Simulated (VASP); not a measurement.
**BiN: relaxation of cell and atoms with PBE**

Crystal: BiN.

```
CELL_PARAMETERS angstrom
0.00000 2.56537 2.56537
2.56537 0.00000 2.56537
2.56537 2.56537 0.00000
ATOMIC_POSITIONS crystal
Bi 0.50000 0.50000 0.50000
N 0.00000 0.00000 0.00000
```

The cell was generated, and may not be a known phase.

```json
{
 "Program": "VASP 6.6.1",
 "Task": "relaxation of cell and atoms",
 "Functional": "PBE",
 "Potentials or basis": "VASP PAW PBE potentials, release 64 (Bi_d, N)",
 "Cutoff": "600 eV",
 "k mesh": "10 × 10 × 10",
 "Occupations": "gaussian, width 0.02 eV",
 "Spin": "no spin polarisation",
 "Dipole correction": "no",
 "Further INCAR settings": "ALGO = Normal; EDIFF = 1e-07; IBRION = 2; EDIFFG = -0.01; NSW = 100; ISIF = 3"
}
```

| Item | Value |
| --- | --- |
| Relaxed volume | 17.04 Å³/atom |
| Relaxed cell | a = 3.639 Å, b = 3.639 Å, c = 3.639 Å, α = 60.00°, β = 60.00°, γ = 60.00° |
| Space group after relaxing (to 0.1 Å) | Fm-3m (No. 225) |
| Energy gained by relaxing | 0.6 meV/atom |
| Ionic steps | 3 |
| Pressure after relaxing | 0.0 GPa |
| Band gap on the k mesh | 0.16 eV |

Step by step:
```
step  energy change (eV)  largest force (eV/Å)  pressure (GPa)  volume (Å³)
   1              0.0000                0.0000            1.16        33.77
   2             -0.0002                0.0000           -0.99        34.36
   3             -0.0011                0.0000            0.00        34.08
```

Final structure:
```xyz
2
Lattice="0.0000 2.5733 2.5733 2.5733 0.0000 2.5733 2.5733 2.5733 0.0000" Properties=species:S:1:pos:R:3 pbc="T T T"
Bi    2.5733    2.5733    2.5733
N     0.0000    0.0000    0.0000
```

Levels at points of the mesh, in eV from the valence-band top:
| k point | band 6 | band 7 | band 8 | band 9 | band 10 | band 11 | band 12 | band 13 | band 14 |
| --- | --- | --- | --- | --- | --- | --- | --- | --- | --- |
| (0.00, 0.00, 0.00) | -16.21 | -7.25 | -2.04 | -2.04 | -2.04 | 6.28 | 6.28 | 6.28 | 9.12 |
| (0.50, 0.00, 0.00) | -13.67 | -11.36 | -1.46 | -1.46 | -0.79 | 0.73 | 2.61 | 2.61 | 9.12 |
| (0.50, 0.50, 0.00) | -13.18 | -8.84 | -6.58 | -3.85 | -3.85 | 4.76 | 4.94 | 5.91 | 5.91 |

Run time: 2 min on 1 thread of Intel Xeon 8481C, on a shared host, peak memory 0.19 GiB.

Caveat: spin-orbit coupling is left out, which moves the levels of the heavy elements. A k mesh can miss the band edges.
